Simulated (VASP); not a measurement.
Runs of VASP 6.6.1 on Pb. The structure is that of space group Fm-3m (No. 225), or close to it. The cells are those of the table. 

```csv
level,cell,k mesh,cutoff (eV),gap on the mesh (eV),pressure (GPa)
r2SCAN,"a = 3.557 Å, angles 60.0°, 1 atom",14 × 14 × 14,550,none,-0.8
PBE,"a = 3.521 Å, angles 60.0°, 1 atom",8 × 8 × 8,500,none,1.7
r2SCAN,"a = 3.566 Å, angles 60.0°, 1 atom",14 × 14 × 14,550,none,(a)
PBE,"a = 3.566 Å, angles 60.0°, 1 atom",8 × 8 × 8,500,none,0.0
```

Alike in all rows: task single point; potentials or basis VASP PAW PBE potentials, release 64 (Pb_d); no spin polarisation; smearing gaussian 0.05 eV.

Problem. Estimate the missing entries.

Solution. (a) -1.1.

Caveats: spin-orbit coupling is left out, which moves the levels of the heavy elements; the PAW data sets were made with another functional, which shifts forces and pressure a little (at least some runs).

A k mesh can miss the band edges, and the runs leave out spin-orbit coupling on Pb.

A gap of «none» marks levels without a gap at the run's occupations.

Wall time of the runs: PBE single point (2 runs), 10 to 12 s each; r2SCAN single point (2 runs), 2.2 to 2.4 min each. They ran on one MPI rank of Intel Xeon 8481C. Launch command: `mpirun -np 1 vasp_std > vasp.out`. The times give a sense of scale, and aren't a controlled comparison. The hosts were shared, so the times are rough.
